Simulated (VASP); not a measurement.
Here is a VASP 6.6.1 calculation.

INCAR

```
PREC = Accurate ; ENCUT = 600
EDIFF = 1E-6 ; ISMEAR = 0
SIGMA = 0.1 ; LREAL = F
LASPH = T ; NELM = 120
ALGO = Normal ; ISIF = 2
LWAVE = F ; LCHARG = F
GGA = RP ; NBANDS = 16
GGA_COMPAT = F
```

Contents of KPOINTS:

```
Automatic mesh
0
Gamma
  11 11 4
```

Contents of POSCAR:

```
C
1.0
    2.4700000000      0.0000000000      0.0000000000
   -1.2350000000      2.1390830000      0.0000000000
    0.0000000000      0.0000000000      6.7900000000
C
4
Direct
    0.0000000000      0.0000000000      0.0000000000
    0.0000000000      0.0000000000      0.5000000000
    0.3333333333      0.6666666667      0.0050000000
    0.6666666667      0.3333333333      0.5050000000
```

Potentials or basis: VASP PAW PBE potentials, release 64 (C).

Command:

```bash
$ cat potpaw_PBE.64/C/POTCAR > POTCAR
$ mpirun -np 1 vasp_std > vasp.out
```

Q: Estimate the largest force.

A: 0.557 eV/Å.

Q: Estimate the pressure.

A: 3.4 GPa.

Forces on the atoms (eV/Å):
```
C    0.000  0.000  0.557
C    0.000  0.000  0.557
C    0.000  0.000 -0.557
C    0.000  0.000 -0.557
```

Caveat: the cell stands under pressure; this functional lacks dispersion, which binds layers or chains, so the pressure and a relaxed spacing across them are unreliable; the PAW data sets were made with another functional, which shifts forces and pressure a little.

Cost: the RPBE single point behind this (4 atoms in its input) took 21 s of wall time on one MPI rank of Intel Xeon 8481C. The host was shared, so the time is rough.
